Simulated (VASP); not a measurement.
# WC (P-6m2) in VASP: single point with PBE

Aim: the single point of WC with PBE.

Everything below comes from runs of VASP 6.6.1. Logs are shortened: lines on timing, memory, paths and dates and some standing lists are left out, and cuts for length are marked.

**1. The cell of the first run**

Symmetry: P-6m2, No. 187, hexagonal system. The conventional cell has a = 2.922 Å, b = 2.922 Å, c = 2.847 Å, α = 90.00°, β = 90.00°, γ = 120.00°. Within 3.0 Å of W (site symmetry -6m2) lie 6 C at 2.21 Å and 8 W at 2.85 to 2.92 Å. C (site symmetry -6m2) has 6 W at 2.21 Å and 8 C at 2.85 to 2.92 Å within 3.0 Å.

**2. Single point, PBE**

Input file INCAR:

```
SYSTEM = WC
  PREC = Accurate
  ENCUT = 910
  EDIFF = 1E-6
  ISMEAR = 0
  SIGMA = 0.1
  LREAL = .FALSE.
  LASPH = .TRUE.
  NELM = 120
  ALGO = Normal
  ISIF = 2
  LWAVE = .FALSE.
  LCHARG = .TRUE.
  GGA = PE
  LELF = .TRUE.
  LVHAR = .TRUE.
  NBANDS = 16
  GGA_COMPAT = .FALSE.
```

Input file KPOINTS:

```
Automatic mesh
0
G
  21 21 20
  0 0 0
```

Input file POSCAR:

```
WC
1.0
    2.9221726837      0.0000000000      0.0000000000
   -1.4610863418      2.5306757783      0.0000000000
    0.0000000000      0.0000000000      2.8465726897
W C
1 1
Direct
    0.0000000000      0.0000000000      0.0000000000
    0.6666666667      0.3333333333      0.5000000000
```

Potentials or basis: VASP PAW PBE potentials, release 64 (W_sv, C_h).

Command:

```console
> cat potpaw_PBE.64/W_sv/POTCAR potpaw_PBE.64/C_h/POTCAR > POTCAR
> mpirun -np 1 vasp_std > vasp.out
```

OUTCAR:

```text
SYSTEM = WC
   PREC = Accurate
   ENCUT = 910
   EDIFF = 1E-6
   ISMEAR = 0
   LREAL = .FALSE.
   LASPH = .TRUE.
   NELM = 120
   ISIF = 2
   GGA = PE

 ion  position               nearest neighbor table
   1  0.000  0.000  0.000-   2 2.21   2 2.21   2 2.21   2 2.21   2 2.21   2 2.21
   2  0.667  0.333  0.500-   1 2.21   1 2.21   1 2.21   1 2.21   1 2.21   1 2.21

  LATTYP: Found a hexagonal cell.
 ALAT       =     2.9221726837
 C/A-ratio  =     0.9741288410

  Lattice vectors:

 A1 = (   2.9221726837,   0.0000000000,   0.0000000000)
 A2 = (  -1.4610863418,   2.5306757783,   0.0000000000)
 A3 = (   0.0000000000,   0.0000000000,   2.8465726897)

Analysis of symmetry for initial positions (statically):
=====================================================================
 Subroutine PRICEL returns:
 Original cell was already a primitive cell.

 Routine SETGRP: Setting up the symmetry group for a
 hexagonal supercell.

 Subroutine GETGRP returns: Found 12 space group operations
 (whereof 12 operations were pure point group operations)
 out of a pool of 24 trial point group operations.

The static configuration has the point symmetry D_3h.

Analysis of symmetry for dynamics (positions and initial velocities):
=====================================================================
 Subroutine PRICEL returns:
 Original cell was already a primitive cell.

 Routine SETGRP: Setting up the symmetry group for a
 hexagonal supercell.

 Subroutine GETGRP returns: Found 12 space group operations
 (whereof 12 operations were pure point group operations)
 out of a pool of 24 trial point group operations.

The dynamic configuration has the point symmetry D_3h.

 Subroutine INISYM returns: Found 12 space group operations
 (whereof 12 operations are pure point group operations),
 and found     1 'primitive' translations

----------------------------------------------------------------------------------------

                                     Primitive cell

  volume of cell :      21.0506

  direct lattice vectors                    reciprocal lattice vectors
     2.922172684  0.000000000  0.000000000     0.342211124  0.197575685  0.000000000
    -1.461086342  2.530675778  0.000000000     0.000000000  0.395151370  0.000000000
     0.000000000  0.000000000  2.846572690     0.000000000  0.000000000  0.351299654

  length of vectors
     2.922172684  2.922172684  2.846572690     0.395151370  0.395151370  0.351299654
[... 80 lines left out ...]
   NELM   =    120;   NELMIN=  2; NELMDL= -5     # of ELM steps
   EDIFF  = 0.1E-05   stopping-criterion for ELM
   LREAL  =      F    real-space projection
   EDIFFG = 0.1E-04   stopping-criterion for IOM
   NSW    =      0    number of steps for IOM
   IBRION =     -1    ionic relax: 0-MD 1-quasi-New 2-CG
   NFREE  =      0    steps in history (QN), initial steepest desc. (CG)
   ISIF   =      2    stress and relaxation
   ISYM   =      2    0-nonsym 1-usesym 2-fastsym
   POTIM  = 0.5000    time-step for ionic-motion
   TEBEG  =    0.0;   TEEND  =   0.0 temperature during run
   PSTRESS=    0.0 pullay stress
   NELECT =      18.0000    total number of electrons
   NUPDOWN=      -1.0000    fix difference up-down
   EMIN   =  10.00;   EMAX   =-10.00  energy-range for DOS
   EFERMI =   0.00;   METHOD = LEGACY
   ISMEAR =     0;   SIGMA  =   0.10  broadening in eV -4-tet -1-fermi 0-gaus
   EFERMI_NEDOS =   21; number of points for ismear=-14 and -15
   IALGO  =     38    algorithm
   IMIX   =      4    mixing-type and parameters
     AMIX     =   0.40;   BMIX     =  1.00
     AMIX_MAG =   1.60;   BMIX_MAG =  1.00
  volume/ion in A,a.u.               =      10.53        71.03
  Fermi-wavevector in a.u.,A,eV,Ry     =   1.553856  2.936362 32.850839  2.414469
  Thomas-Fermi vector in A             =   2.658026
   LORBIT       =      0    0 simple, 1 ext, 2 COOP (PROOUT), +10 PAW based schemes
   GGA     = PE    functional components
   LHFCALC =     F    Hartree Fock is set to
   AEXX    =    0.0000 exact exchange contribution
   IVDW    =     0    specifies the selected vdW correction
   LEPSILON=     F    determine dielectric tensor
   LRPA    =     F    only Hartree local field effects (RPA)
 non-spin polarized calculation
 Gauss-broadening in eV      SIGMA  =   0.10
  energy-cutoff  :      910.00
  volume of cell :       21.05
 maximum number of plane-waves:      1332
 NGX is ok and might be reduce to    30
   NGX = 15   NGY = 15   NGZ = 15

 number of electron      18.0000001 magnetization

 Free energy of the ion-electron system (eV)
  ---------------------------------------------------
  ext. energy  EPLUGINS =         0.00000000
  ---------------------------------------------------
  free energy    TOTEN  =       -22.45622273 eV

  energy without entropy =      -22.45466175  energy(sigma->0) =      -22.45544224

 E-fermi :  11.1905     XC(G=0): -13.7544

 val. band max:       11.1713758096   @ k =   0.0952   0.0476   0.4000
 cond. band min:      11.2187737433   @ k =   0.4762   0.0476   0.4000
 fundamental gap:      0.0473979337
 Fermi energy:        11.1905365492

 k-point     1 :       0.0000    0.0000    0.0000
  band No.  band energies     occupation
      1     -62.8333      2.00000
      2     -26.8100      2.00000
      3     -26.7189      2.00000
      4     -26.7189      2.00000
      5      -3.1380      2.00000
      6       6.9729      2.00000
[... 433 lines left out ...]
      3     -26.8277      2.00000
      4     -26.7572      2.00000
      5      -1.6830      2.00000
      6       5.7787      2.00000
[... 8 lines left out ...]
     15      25.1248      0.00000
     16      29.2847      0.00000

 [... further k-points ...]

------------------------ aborting loop because EDIFF is reached ----------------------------------------

  FORCE on cell =-STRESS in cart. coord.  units (eV):
  Direction    XX          YY          ZZ          XY          YZ          ZX
  --------------------------------------------------------------------------------------
  -------------------------------------------------------------------------------------
  Total        0.1170816      0.1170816      0.1504573      0.0000000      0.0000000      0.0000000
  in kB        8.9111691      8.9111691     11.4514172      0.0000000      0.0000000      0.0000000
  external PRESSURE =       9.7579185 kB  Pullay stress =       0.0000000 kB

 VOLUME and BASIS-vectors are now :
 -----------------------------------------------------------------------------
  energy-cutoff  :      910.00
  volume of cell :       21.05
      direct lattice vectors                 reciprocal lattice vectors
     2.922172684  0.000000000  0.000000000     0.342211124  0.197575685  0.000000000
    -1.461086342  2.530675778  0.000000000     0.000000000  0.395151370  0.000000000
     0.000000000  0.000000000  2.846572690     0.000000000  0.000000000  0.351299654

 POSITION                                       TOTAL-FORCE (eV/Angst)
 -----------------------------------------------------------------------------------
      0.00000      0.00000      0.00000        -0.000000      0.000000      0.000000
      1.46109      0.84356      1.42329         0.000000     -0.000000      0.000000
 -----------------------------------------------------------------------------------
    total drift:                               -0.000000      0.000000      0.000000

  FREE ENERGIE OF THE ION-ELECTRON SYSTEM (eV)
  ---------------------------------------------------
  free  energy   TOTEN  =       -22.4562227254 eV

  energy  without entropy=      -22.4546617505  energy(sigma->0) =      -22.45544224
```

OSZICAR:

```text
N       E                     dE             d eps       ncg     rms          rms(c)
DAV:   1     0.149148080736E+03    0.14915E+03   -0.13073E+04 16896   0.186E+03
DAV:   2    -0.199905135380E+02   -0.16914E+03   -0.16310E+03 20288   0.434E+02
DAV:   3    -0.254842595765E+02   -0.54937E+01   -0.54437E+01 18872   0.683E+01
DAV:   4    -0.255260609083E+02   -0.41801E-01   -0.41791E-01 21856   0.653E+00
DAV:   5    -0.255263277209E+02   -0.26681E-03   -0.26681E-03 19128   0.531E-01    0.315E+01
DAV:   6    -0.225412326325E+02    0.29851E+01   -0.57697E+00 24208   0.258E+01    0.810E+00
DAV:   7    -0.224836429279E+02    0.57590E-01   -0.45511E-01 17576   0.541E+00    0.597E+00
DAV:   8    -0.224574492743E+02    0.26194E-01   -0.75368E-02 19528   0.255E+00    0.105E+00
DAV:   9    -0.224562651741E+02    0.11841E-02   -0.30851E-03 18200   0.500E-01    0.116E-01
DAV:  10    -0.224562225611E+02    0.42613E-04   -0.36061E-04 21088   0.219E-01    0.384E-02
DAV:  11    -0.224562238425E+02   -0.12813E-05   -0.11714E-05 18768   0.350E-02    0.102E-02
DAV:  12    -0.224562228097E+02    0.10328E-05   -0.29175E-06 18632   0.164E-02    0.933E-04
DAV:  13    -0.224562227254E+02    0.84316E-07   -0.16695E-07  8976   0.387E-03
   1 F= -.22456223E+02 E0= -.22455442E+02  d E =-.156097E-02
```

stdout:

```text
POSCAR found type information on POSCAR W C
 POSCAR found :  2 types and       2 ions
 scaLAPACK will be used
 LDA part: xc-table for (Slater+PW92), standard interpolation
 POSCAR, INCAR and KPOINTS ok, starting setup
 FFT: planning ... GRIDC
 FFT: planning ... GRID_SOFT
 FFT: planning ... GRID
 WAVECAR not read
 entering main loop
```

Run time: 2.6 min. Hardware: 1 thread of Intel Xeon 6975P-C (Granite Rapids), shared host; peak memory 0.5 GiB.

What came out:

```yaml
Free_energy: -22.4562 eV
Pressure: 1.0 GPa
Band_gap_on_the_k_mesh: zero (bands 9 and 10 overlap by 1.25 eV)
```

Stress tensor (GPa, compression positive):
```
0.89 0.00 0.00
0.00 0.89 0.00
0.00 0.00 1.15
```

Caveat: the cutoff is under 1.25 times the usual one of these potentials, so pressure, stress and relaxed cells hold a basis-set (Pulay) error; spin-orbit coupling is left out, which moves the levels of the heavy elements.
